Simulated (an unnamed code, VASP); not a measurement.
**ZnBi3: VASP beside the unnamed code**

```
Zn Bi
1.0
     4.88257    0.00000    0.00000
     0.00000    4.88257    0.00000
     0.00000    0.00000    4.88257
Zn Bi
1 3
Cartesian
  0.0000 0.0000 0.0000
  0.0000 2.4413 2.4413
  2.4413 0.0000 2.4413
  2.4413 2.4413 0.0000
```

Alike in both runs: task single point; functional PBEsol; k mesh 10 × 10 × 10; occupations gaussian, width 0.1 eV; no spin polarisation.

|  | VASP | unnamed code |
| --- | --- | --- |
| version | VASP 6.6.1 | unnamed code |
| potentials or method | VASP PAW PBE potentials, release 64 (Zn, Bi_d) | scalar-relativistic, plane waves, PAW |
| plane-wave cutoff (eV) | 520 | 420 |
| valence electrons in the cell | 57 | 57 |

```csv
,VASP,unnamed code,unnamed code less VASP
gap on the k mesh at the Fermi level (eV),none,none,-
pressure (GPa),-3.0,-2.9,+0.04
```

VASP's potentials were made for PBE, not for PBEsol. A gap of «none» marks a metal or a gap that the smearing closes. The functional is the same, so the differences come from potentials, cutoffs and numerics.

Neither program's run includes spin-orbit coupling.
